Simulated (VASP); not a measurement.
# Yb (Fm-3m) in VASP: notebook

Yb is run at these levels: PBE; tasks: single point, relaxation of cell and atoms.

All numbers are computed with VASP 6.6.1; they aren't measurements. Logs are shortened: lines on timing, memory, paths and dates and some standing lists are left out, and cuts for length are marked.

### Step 1. The cell of the first run

It takes space group Fm-3m (No. 225, cubic). Conventional cell: a = 4.678 Å, b = 4.678 Å, c = 4.678 Å, α = 90.00°, β = 90.00°, γ = 90.00°. Within 4.4 Å of Yb (site symmetry m-3m) lie 12 Yb at 3.31 Å.

### Step 2. Single point, PBE

INCAR

```
PREC = Accurate ; ENCUT = 520
EDIFF = 1E-6 ; ISMEAR = -1
SIGMA = 0.1 ; LREAL = False
LASPH = True ; NELM = 80
ALGO = Normal ; ISIF = 2
LWAVE = False ; LCHARG = True
GGA = PE ; LELF = True
LVHAR = True ; NBANDS = 18
```

KPOINTS

```
regular mesh
0
Gamma
  14 14 14
```

POSCAR

```
Yb
1.0
    0.0000000000      2.3391302911      2.3391302911
    2.3391302911      0.0000000000      2.3391302911
    2.3391302911      2.3391302911      0.0000000000
Yb
1
Direct
    0.0000000000      0.0000000000      0.0000000000
```

Potentials or basis: VASP PAW PBE potentials, release 64 (Yb).

Started as:

```console
> cat potpaw_PBE.64/Yb/POTCAR > POTCAR
> mpirun -np 1 vasp_std > vasp.out
```

OUTCAR:

```text
PREC = Accurate
   ENCUT = 520
   EDIFF = 1E-6
   ISMEAR = -1
   LREAL = False
   LASPH = True
   NELM = 80
   ISIF = 2
   GGA = PE

 ion  position               nearest neighbor table
   1  0.000  0.000  0.000-

  LATTYP: Found a face centered cubic cell.
 ALAT       =     4.6782605822

  Lattice vectors:

 A1 = (   0.0000000000,   2.3391302911,   2.3391302911)
 A2 = (   2.3391302911,   0.0000000000,   2.3391302911)
 A3 = (   2.3391302911,   2.3391302911,   0.0000000000)

Analysis of symmetry for initial positions (statically):
=====================================================================
 Subroutine PRICEL returns:
 Original cell was already a primitive cell.

 Routine SETGRP: Setting up the symmetry group for a
 face centered cubic supercell.

 Subroutine GETGRP returns: Found 48 space group operations
 (whereof 48 operations were pure point group operations)
 out of a pool of 48 trial point group operations.

The static configuration has the point symmetry O_h .

Analysis of symmetry for dynamics (positions and initial velocities):
=====================================================================
 Subroutine PRICEL returns:
 Original cell was already a primitive cell.

 Routine SETGRP: Setting up the symmetry group for a
 face centered cubic supercell.

 Subroutine GETGRP returns: Found 48 space group operations
 (whereof 48 operations were pure point group operations)
 out of a pool of 48 trial point group operations.

The dynamic configuration has the point symmetry O_h .

 Subroutine INISYM returns: Found 48 space group operations
 (whereof 48 operations are pure point group operations),
 and found     1 'primitive' translations

----------------------------------------------------------------------------------------

                                     Primitive cell

  volume of cell :      25.5972

  direct lattice vectors                    reciprocal lattice vectors
     0.000000000  2.339130291  2.339130291    -0.213754660  0.213754660  0.213754660
     2.339130291  0.000000000  2.339130291     0.213754660 -0.213754660  0.213754660
     2.339130291  2.339130291  0.000000000     0.213754660  0.213754660 -0.213754660

  length of vectors
     3.308029782  3.308029782  3.308029782     0.370233931  0.370233931  0.370233931

  position of ions in fractional coordinates (direct lattice)
     0.000000000  0.000000000  0.000000000

  ion indices of the primitive-cell ions
   primitive index   ion index
                 1           1

----------------------------------------------------------------------------------------

 KPOINTS: regular mesh

Automatic generation of k-mesh.
 Grid dimensions read from file:
 generate k-points for:   14   14   14

 Generating k-lattice:

  Cartesian coordinates                     Fractional coordinates (reciprocal lattice)
    -0.015268190  0.015268190  0.015268190     0.071428571  0.000000000  0.000000000
     0.015268190 -0.015268190  0.015268190     0.000000000  0.071428571  0.000000000
     0.015268190  0.015268190 -0.015268190     0.000000000  0.000000000  0.071428571

  Length of vectors
     0.026445281  0.026445281  0.026445281

  Shift w.r.t. Gamma in fractional coordinates (k-lattice)
     0.000000000  0.000000000  0.000000000

 Subroutine IBZKPT returns following result:
 ===========================================

 Found    104 irreducible k-points:

 Following reciprocal coordinates:
            Coordinates               Weight
  0.000000  0.000000  0.000000      1.000000
  0.071429  0.000000  0.000000      8.000000
  0.142857  0.000000  0.000000      8.000000
  0.214286  0.000000  0.000000      8.000000
  0.285714  0.000000  0.000000      8.000000
  0.357143  0.000000  0.000000      8.000000
[... 16 lines left out ...]
  0.214286  0.142857  0.000000     24.000000
  0.285714  0.142857  0.000000     24.000000
 [... further k-points ...]
   k-points           NKPTS =    104   k-points in BZ     NKDIM =    104   number of bands    NBANDS=     18
   number of dos      NEDOS =    301   number of ions     NIONS =      1
   total plane-waves  NPLWV =  21952
   dimension x,y,z NGX =    28 NGY =   28 NGZ =   28
   dimension x,y,z NGXF=    56 NGYF=   56 NGZF=   56
   ions per type =               1
   NGX,Y,Z   is equivalent  to a cutoff of  14.07, 14.07, 14.07 a.u.
   NGXF,Y,Z  is equivalent  to a cutoff of  28.14, 28.14, 28.14 a.u.
 SYSTEM =  unknown system
   PREC   = accura    normal or accurate (medium, high low for compatibility)
   ISTART =      0    job   : 0-new  1-cont  2-samecut
   ICHARG =      2    charge: 1-file 2-atom 10-const
   ISPIN  =      1    spin polarized calculation?
   LNONCOLLINEAR =      F non collinear calculations
   LSORBIT =      F    spin-orbit coupling
   LASPH  =      T    aspherical Exc in radial PAW
   ENCUT  =  520.0 eV  38.22 Ry    6.18 a.u.   6.15  6.15  6.15*2*pi/ulx,y,z
   NELM   =     80;   NELMIN=  2; NELMDL= -5     # of ELM steps
   EDIFF  = 0.1E-05   stopping-criterion for ELM
   LREAL  =      F    real-space projection
   EDIFFG = 0.1E-04   stopping-criterion for IOM
   NSW    =      0    number of steps for IOM
   IBRION =     -1    ionic relax: 0-MD 1-quasi-New 2-CG
   NFREE  =      0    steps in history (QN), initial steepest desc. (CG)
   ISIF   =      2    stress and relaxation
   ISYM   =      2    0-nonsym 1-usesym 2-fastsym
   POTIM  = 0.5000    time-step for ionic-motion
   TEBEG  =    0.0;   TEEND  =   0.0 temperature during run
   PSTRESS=    0.0 pullay stress
   NELECT =      24.0000    total number of electrons
   NUPDOWN=      -1.0000    fix difference up-down
   EMIN   =  10.00;   EMAX   =-10.00  energy-range for DOS
   EFERMI =   0.00;   METHOD = LEGACY
   ISMEAR =    -1;   SIGMA  =   0.10  broadening in eV -4-tet -1-fermi 0-gaus
   EFERMI_NEDOS =   21; number of points for ismear=-14 and -15
   IALGO  =     38    algorithm
   IMIX   =      4    mixing-type and parameters
     AMIX     =   0.40;   BMIX     =  1.00
     AMIX_MAG =   1.60;   BMIX_MAG =  1.00
  volume/ion in A,a.u.               =      25.60       172.74
  Fermi-wavevector in a.u.,A,eV,Ry     =   1.602314  3.027934 34.931715  2.567409
  Thomas-Fermi vector in A             =   2.699154
   LORBIT       =      0    0 simple, 1 ext, 2 COOP (PROOUT), +10 PAW based schemes
   GGA     = PE    functional components
   LHFCALC =     F    Hartree Fock is set to
   AEXX    =    0.0000 exact exchange contribution
   IVDW    =     0    specifies the selected vdW correction
   LEPSILON=     F    determine dielectric tensor
   LRPA    =     F    only Hartree local field effects (RPA)
 non-spin polarized calculation
  energy-cutoff  :      520.00
  volume of cell :       25.60
 maximum number of plane-waves:       701
 NGX is ok and might be reduce to    28

 number of electron      23.9999999 magnetization

 Free energy of the ion-electron system (eV)
  ---------------------------------------------------
  ext. energy  EPLUGINS =         0.00000000
  ---------------------------------------------------
  free energy    TOTEN  =        -3.33660023 eV

  energy without entropy =       -3.25905238  energy(sigma->0) =       -3.29782631

 E-fermi :   2.7216     XC(G=0): -11.0653

 val. band max:        2.7044499356   @ k =   0.4286   0.3571   0.0000
 cond. band min:       2.7528245411   @ k =  -0.4286   0.3571   0.0000
 fundamental gap:      0.0483746055
 Fermi energy:         2.7215811747

 k-point     1 :       0.0000    0.0000    0.0000
  band No.  band energies     occupation
      1     -48.8310      2.00000
      2     -20.6687      2.00000
      3     -20.6687      2.00000
      4     -20.6687      2.00000
      5      -3.0601      2.00000
      6       1.9442      1.99916
[... 10 lines left out ...]
     17       8.9328      0.00000
     18      13.9469      0.00000

 k-point     2 :       0.0714    0.0000    0.0000
  band No.  band energies     occupation
      1     -48.8272      2.00000
      2     -20.7224      2.00000
      3     -20.6751      2.00000
      4     -20.6751      2.00000
      5      -2.8862      2.00000
      6       1.9448      1.99915
[... 10 lines left out ...]
     17       8.8169      0.00000
     18      14.3415      0.00000

 k-point     3 :       0.1429    0.0000    0.0000
  band No.  band energies     occupation
      1     -48.8167      2.00000
      2     -20.8698      2.00000
      3     -20.6928      2.00000
      4     -20.6928      2.00000
      5      -2.3909      2.00000
      6       1.9484      1.99912
[... 10 lines left out ...]
     17       8.6077      0.00000
     18      15.0247      0.00000

 k-point     4 :       0.2143    0.0000    0.0000
  band No.  band energies     occupation
      1     -48.8015      2.00000
      2     -21.0757      2.00000
      3     -20.7183      2.00000
      4     -20.7183      2.00000
      5      -1.6533      2.00000
      6       1.9611      1.99900
[... 10 lines left out ...]
     17       8.6493      0.00000
     18      14.3026      0.00000

 k-point     5 :       0.2857    0.0000    0.0000
  band No.  band energies     occupation
      1     -48.7845      2.00000
      2     -21.2952      2.00000
      3     -20.7464      2.00000
      4     -20.7464      2.00000
      5      -0.8118      2.00000
      6       1.9892      1.99868
[... 10 lines left out ...]
     17       9.1702      0.00000
     18      13.5312      0.00000

 k-point     6 :       0.3571    0.0000    0.0000
  band No.  band energies     occupation
      1     -48.7692      2.00000
      2     -21.4857      2.00000
      3     -20.7716      2.00000
      4     -20.7716      2.00000
      5      -0.0674      2.00000
      6       2.0048      1.99846
[... 10 lines left out ...]
     17      10.0016      0.00000
     18      13.0654      0.00000

 k-point     7 :       0.4286    0.0000    0.0000
  band No.  band energies     occupation
      1     -48.7586      2.00000
      2     -21.6138      2.00000
      3     -20.7889      2.00000
      4     -20.7889      2.00000
      5       0.3948      2.00000
      6       1.9911      1.99866
[... 10 lines left out ...]
     17      10.8210      0.00000
     18      13.0133      0.00000

 k-point     8 :       0.5000    0.0000    0.0000
  band No.  band energies     occupation
      1     -48.7548      2.00000
      2     -21.6589      2.00000
      3     -20.7951      2.00000
      4     -20.7951      2.00000
      5       0.5392      2.00000
      6       1.9830      1.99876
[... 10 lines left out ...]
     17      11.1909      0.00000
     18      13.4956      0.00000
[... 229 lines left out ...]
     17       9.4000      0.00000
     18      14.4074      0.00000

 k-point    20 :      -0.1429    0.0714    0.0000
  band No.  band energies     occupation
      1     -48.8092      2.00000
      2     -20.9525      2.00000
      3     -20.7408      2.00000
      4     -20.6916      2.00000
      5      -2.0246      2.00000
      6       1.9522      1.99909
[... 10 lines left out ...]
     17       9.0000      0.00000
     18      15.2504      0.00000

 k-point    21 :      -0.0714    0.0714    0.0000
  band No.  band energies     occupation
      1     -48.8212      2.00000
      2     -20.7960      2.00000
      3     -20.7048      2.00000
      4     -20.6769      2.00000
      5      -2.6047      2.00000
      6       1.9462      1.99914
[... 10 lines left out ...]
     17       8.9082      0.00000
     18      14.9385      0.00000

 k-point    22 :       0.1429    0.1429    0.0000
  band No.  band energies     occupation
      1     -48.8120      2.00000
      2     -20.8654      2.00000
      3     -20.7358      2.00000
      4     -20.7358      2.00000
      5      -2.1689      2.00000
      6       1.9474      1.99913
[... 10 lines left out ...]
     17       9.2968      0.00000
     18      15.8847      0.00000

 k-point    23 :       0.2143    0.1429    0.0000
  band No.  band energies     occupation
      1     -48.8006      2.00000
      2     -20.9988      2.00000
      3     -20.7687      2.00000
      4     -20.7610      2.00000
      5      -1.6164      2.00000
      6       1.9529      1.99908
[... 10 lines left out ...]
     17       9.4723      0.00000
     18      16.2273      0.00000

 k-point    24 :       0.2857    0.1429    0.0000
  band No.  band energies     occupation
      1     -48.7858      2.00000
      2     -21.1788      2.00000
      3     -20.8009      2.00000
      4     -20.7915      2.00000
      5      -0.8635      2.00000
      6       1.9703      1.99891
[... 10 lines left out ...]
     17       9.8406      0.00000
     18      15.3558      0.00000

 [... further k-points ...]
[... 5 lines left out ...]
  --------------------------------------------------------------------------------------
  -------------------------------------------------------------------------------------
  Total        1.6132363      1.6132363      1.6132363      0.0000000     -0.0000000     -0.0000000
  in kB      100.9753451    100.9753451    100.9753451      0.0000000     -0.0000000     -0.0000000
  external PRESSURE =     100.9753451 kB  Pullay stress =       0.0000000 kB

 VOLUME and BASIS-vectors are now :
 -----------------------------------------------------------------------------
  energy-cutoff  :      520.00
  volume of cell :       25.60
      direct lattice vectors                 reciprocal lattice vectors
     0.000000000  2.339130291  2.339130291    -0.213754660  0.213754660  0.213754660
     2.339130291  0.000000000  2.339130291     0.213754660 -0.213754660  0.213754660
     2.339130291  2.339130291  0.000000000     0.213754660  0.213754660 -0.213754660

 POSITION                                       TOTAL-FORCE (eV/Angst)
 -----------------------------------------------------------------------------------
      0.00000      0.00000      0.00000         0.000000      0.000000      0.000000
 -----------------------------------------------------------------------------------
    total drift:                               -0.000000     -0.000000     -0.000000

  FREE ENERGIE OF THE ION-ELECTRON SYSTEM (eV)
  ---------------------------------------------------
  free  energy   TOTEN  =        -3.3366002316 eV

  energy  without entropy=       -3.2590523817  energy(sigma->0) =       -3.29782631
```

It took 82 s on 1 thread of Intel Xeon 6975P-C (Granite Rapids), shared host; peak memory 0.21 GiB.

Results:

```
Free energy            : -3.3366 eV
Pressure               : 10.1 GPa
Band gap on the k mesh : zero (bands 12 and 13 overlap by 0.46 eV)
```

Levels at points of the mesh, in eV from the Fermi level:
| k point | band 8 | band 9 | band 10 | band 11 | band 12 | band 13 | band 14 | band 15 | band 16 | band 17 |
| --- | --- | --- | --- | --- | --- | --- | --- | --- | --- | --- |
| (0.00, 0.00, 0.00) | -0.61 | -0.61 | -0.42 | -0.42 | -0.42 | 3.21 | 3.21 | 3.21 | 6.21 | 6.21 |
| (0.50, 0.00, 0.00) | -0.62 | -0.56 | -0.46 | -0.46 | -0.42 | 1.55 | 2.90 | 2.90 | 8.47 | 8.47 |
| (0.50, 0.50, 0.00) | -0.59 | -0.57 | -0.52 | -0.49 | -0.48 | -0.48 | 3.47 | 8.52 | 9.17 | 9.17 |

Caveat: the cell stands under pressure; spin-orbit coupling is left out, which moves the levels of the heavy elements. Spin polarisation is off, so any magnetic state and its effect on volume and gap are missing.

(Continued in part 2 of 2.)

The gap in the log of VASP goes by the Fermi energy; the results here count the filled bands.